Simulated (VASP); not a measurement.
Input of a VASP 6.6.1 run:

The input POSCAR:

```
Mg
1.0
    3.3016618129      0.0000000000      0.0000000000
   -1.6508309064      2.8593230047      0.0000000000
    0.0000000000      0.0000000000      5.3554236721
Mg
2
Direct
    0.3333333333      0.6666666667      0.2500000000
    0.6666666667      0.3333333333      0.7500000000
```

Contents of INCAR.step1:

```
  ALGO = Normal
  EDIFF = 1E-5
  ENCUT = 660
  GGA = PE
  GGA_COMPAT = F
  ISMEAR = -1
  LASPH = T
  LCHARG = F
  LREAL = F
  LWAVE = T
  NBANDS = 9
  NELM = 120
  PREC = Accurate
  SIGMA = 0.1
```

Contents of INCAR.step2:

```
  ALGO = Normal
  EDIFF = 1E-6
  ENCUT = 660
  GGA_COMPAT = F
  ISIF = 2
  ISMEAR = -1
  ISTART = 1
  LASPH = T
  LCHARG = F
  LMIXTAU = T
  LREAL = F
  LWAVE = F
  METAGGA = R2SCAN
  NBANDS = 9
  NELM = 120
  PREC = Accurate
  SIGMA = 0.1
```

KPOINTS

```
k-points
0
Gamma
  19 19 10
```

Potentials or basis: VASP PAW PBE potentials, release 64 (Mg).

Launch:

```bash
$ cat potpaw_PBE.64/Mg/POTCAR > POTCAR
$ cp INCAR.step1 INCAR
$ mpirun -np 1 vasp_std > vasp.out
$ cp INCAR.step2 INCAR
$ mpirun -np 1 vasp_std > vasp.out
```

(1) Predict the band gap on the k mesh.

(2) Estimate the pressure.

Answers

(1) zero (bands 2 and 3 overlap by 2.15 eV).

(2) -3.8 GPa.

Caveat: the cell stands under tension; the PAW data sets were made with another functional, which shifts forces and pressure a little.

Cost: the r2SCAN single point behind this (2 atoms in its input) took 6.6 min of wall time on one MPI rank of Intel Xeon (Emerald Rapids). The host was shared with other jobs.
